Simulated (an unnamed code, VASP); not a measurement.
YLuN2 in VASP and in the unnamed code

File POSCAR:

```
YLuN2
1.0
    3.4090366880      0.0000000000      0.0000000000
    0.0000000000      3.4090366880      0.0000000000
    0.0000000000      0.0000000000      4.8188382189
Y N Lu
1 2 1
Direct
    0.0000000000      0.0000000000      0.0000000000
    0.0000000000      0.0000000000      0.5000000000
    0.5000000000      0.5000000000      0.0000000000
    0.5000000000      0.5000000000      0.5000000000
```

INCAR.step1

```
SYSTEM = YLuN2
ALGO = Normal
EDIFF = 1E-4
ENCUT = 520
GGA = PE
ISMEAR = -1
LASPH = .TRUE.
LCHARG = .FALSE.
LREAL = .FALSE.
LWAVE = .TRUE.
NBANDS = 31
NELM = 100
PREC = Accurate
SIGMA = 0.02
```

INCAR.step2

```
SYSTEM = YLuN2
ALGO = Normal
EDIFF = 1E-7
ENCUT = 520
ISIF = 2
ISMEAR = -1
ISTART = 1
LASPH = .TRUE.
LCHARG = .FALSE.
LMIXTAU = .TRUE.
LREAL = .FALSE.
LWAVE = .FALSE.
METAGGA = R2SCAN
NBANDS = 31
NELM = 100
PREC = Accurate
SIGMA = 0.02
```

File KPOINTS:

```
k-points
0
G
  8 8 6
  0 0 0
```

Input for the unnamed code:

```yaml
crystal:
  lattice:
    - [3.409036688, 0.0, 0.0]
    - [0.0, 3.409036688, 0.0]
    - [0.0, 0.0, 4.8188382189]
  atoms:
    - { symbol: "Y", position: [0.0, 0.0, 0.0] }
    - { symbol: "N", position: [0.0, 0.0, 0.5] }
    - { symbol: Lu, position: [0.5, 0.5, 0.5] }
    - { symbol: "N", position: [0.5, 0.5, 0.0] }
kpoints:
  mp_grid: { grid: [8, 8, 6] }
  band_path:
    path:
      - [0.0, 0.0, 0.0]
      - [0.0, 0.5, 0.0]
      - [0.5, 0.5, 0.0]
      - [0.0, 0.0, 0.5]
      - [0.0, 0.5, 0.5]
      - [0.5, 0.5, 0.5]
    npoints: 1
hamiltonian:
  xc: r2scan
scf:
  occupations: { method: fermi_dirac, width: 0.02 }
  n_extra_bands: 5
output:
  forces: true
  stress: true
  eigenvalues: true
```

Alike in both runs: task single point; functional r2SCAN; k mesh 8 × 8 × 6; occupations fermi-dirac, width 0.02 eV; no spin polarisation.

|  | VASP | unnamed code |
| --- | --- | --- |
| version | VASP 6.6.1 | unnamed code |
| potentials or method | VASP PAW PBE potentials, release 64 (Y_sv, N, Lu) | plane waves, PAW |
| plane-wave cutoff (eV) | 520 | 500 |
| valence electrons in the cell | 46 | 46 |

```csv
,VASP,unnamed code,unnamed code less VASP
pressure (GPa),0.6,-0.1,-0.71
```

VASP's potentials were made for PBE, not for r2SCAN.

Spin-orbit coupling is off throughout.

Run times:

- unnamed code: 9.6 s of wall time on 2 threads of an Arm Neoverse V1, started by `dft run input.yaml --threads 2 --pin off --max-ram 2764MiB --backend cpu --events-out ev --progress --plain --runs-dir out`.

Each time is that of a single run on a host shared with other jobs, which can slow it. A run may also have computed things that aren't shown. The unnamed code was a development build.
